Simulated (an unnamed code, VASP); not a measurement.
**CdTeS4 in VASP and in the unnamed code**

INCAR

```
PREC = Accurate
ENCUT = 600
EDIFF = 1E-6
ISMEAR = 0
SIGMA = 0.1
LREAL = F
LASPH = T
NELM = 100
ALGO = Normal
ISIF = 3
LWAVE = F
LCHARG = F
GGA = PE
IBRION = 2
NSW = 90
EDIFFG = -0.04
```

KPOINTS

```
Automatic mesh
0
Gamma
  6 6 2
```

File POSCAR:

```
CdTeS4
1.0
    3.4456116500      0.0000000000      0.0000000000
   -1.7228058300      2.9839872200      0.0000000000
    0.0000000000      0.0000000000     13.6556548100
Cd Te S
1 1 4
Direct
    0.0000000000      0.0000000000      0.5000000000
    0.6666666700      0.3333333300      0.0000000000
    0.6666666700      0.3333333300      0.6276410200
    0.0000000000      0.0000000000      0.8771510100
    0.0000000000      0.0000000000      0.1228489900
    0.6666666700      0.3333333300      0.3723589800
```

Input for the unnamed code:

```yaml
crystal:
  lattice:
    - [3.44561165, 0.0, 0.0]
    - [-1.72280583, 2.98398722, 0.0]
    - [0.0, 0.0, 13.65565481]
  atoms:
    - { symbol: Cd, position: [0.0, 0.0, 0.5] }
    - { symbol: Te, position: [0.66666667, 0.33333333, 0.0] }
    - { symbol: S, position: [0.66666667, 0.33333333, 0.62764102] }
    - { symbol: S, position: [0.0, 0.0, 0.87715101] }
    - { symbol: S, position: [0.0, 0.0, 0.12284899] }
    - { symbol: S, position: [0.66666667, 0.33333333, 0.37235898] }
basis:
  ecutwfc: 420
kpoints:
  mp_grid: { grid: [6, 6, 2] }
hamiltonian:
  xc: pbe
scf:
  occupations: { method: gaussian, width: 0.1 }
  lower_state_search: "off"
output:
  forces: true
  stress: true
  eigenvalues: true
relax:
  adjacent_minimum: "off"
  f_tol: 0.04
  max_steps: 70
  cell: { stress_tol: 0.4 }
```

Change from the starting cell: species swapped into the NbWSe4 type (P-6m2, No. 187).

Alike in both runs: task relaxation of cell and atoms; functional PBE; k mesh 6 × 6 × 2; occupations gaussian, width 0.1 eV; no spin polarisation.

|  | VASP | unnamed code |
| --- | --- | --- |
| version | VASP 6.6.1 | unnamed code |
| potentials or method | VASP PAW PBE potentials, release 64 (Cd, Te, S), cutoff 600 eV | scalar-relativistic, plane waves, PAW |
| valence electrons in the cell | 42 | 60 |

```csv
,VASP,unnamed code,unnamed code less VASP
relaxed volume (Å³/atom),26.94,26.28,-0.660
relaxed cell length with the largest relative difference (Å),11.732,11.506,-0.2261
```

VASP's potentials hold 42 valence electrons a cell and the unnamed code's 60, so a difference there can come from the potentials and not from the codes.

Spin-orbit coupling is off throughout. Noted on VASP's run: the volume moved by over 15 %.

Time and hardware:

|  | VASP | unnamed code |
| --- | --- | --- |
| wall time | not given | 168 s |
| run on | 1 core | 1 thread |
| processor | Intel Xeon Platinum 8488C (Sapphire Rapids) | Intel Xeon at 2.5 GHz (Skylake/Cascade Lake) |
| launch command | `mpirun -np 1 vasp_std > vasp.out` | `dft run input.yaml --threads 1 --pin off --max-ram 2560MiB --backend cpu --events-out ev --progress --plain --runs-dir out` |

Each run was timed once on a host shared with other jobs, which can slow it. The unnamed code's time covers its whole relaxation, of 13 steps. The unnamed code was a development build.
